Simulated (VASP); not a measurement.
Wanted: the native input for a VASP 6.6.1 run.

```
Task                   : single point
Functional             : PBEsol
Potentials or basis    : VASP PAW PBE potentials, release 64 (O)
Cutoff                 : 520 eV
k mesh                 : 1 × 1 × 1
Occupations            : fermi-dirac, width 0.01 eV
Spin                   : collinear spin, ferromagnetic start
Starting moments       : [1.0, 1.0] μB
Dipole correction      : no
Further INCAR settings : ALGO = Normal; EDIFF = 1e-06; NBANDS = 17; NELMDL = -8
```

The structure of O2 lies in POSCAR:

```
O
1.0
   12.0000000000      0.0000000000      0.0000000000
    0.0000000000     12.3000000000      0.0000000000
    0.0000000000      0.0000000000     12.6000000000
O
2
Direct
    0.5000000000      0.5000000000      0.4519498206
    0.5000000000      0.5000000000      0.5480501794
```

The input as run:

INCAR

```
SYSTEM = O
PREC = Accurate ; ENCUT = 520
EDIFF = 1E-6 ; ISMEAR = -1
SIGMA = 0.01 ; LREAL = .FALSE.
LASPH = .TRUE. ; NELM = 200
ALGO = Normal ; ISIF = 2
LWAVE = .FALSE. ; LCHARG = .TRUE.
ISPIN = 2 ; MAGMOM = 1 1
LORBIT = 11 ; GGA = PS
LELF = .TRUE. ; LVHAR = .TRUE.
NBANDS = 17 ; GGA_COMPAT = .FALSE.
NELMDL = -8
```

KPOINTS

```
Automatic mesh
0
G
  1 1 1
  0 0 0
```

Potentials or basis: VASP PAW PBE potentials, release 64 (O).

Command:

```sh
$ cat potpaw_PBE.64/O/POTCAR > POTCAR
$ mpirun -np 1 vasp_gam > vasp.out
```

Results of the run:

The largest force is 1.308 eV/Å. The gap between the frontier levels is 2.26 eV and the net moment is 2.00 μB per cell. The site moments are O +0.81 μB. The valence electrons inside the program's atomic spheres are O 4.92.

Caveat: the standard files for N, O and F lose accuracy on very short bonds; the PAW data sets were made with another functional, which shifts forces and pressure a little.

Wall time 7.7 min on 1 thread of Intel Xeon 8481C, on a shared host, peak memory 1.8 GiB.
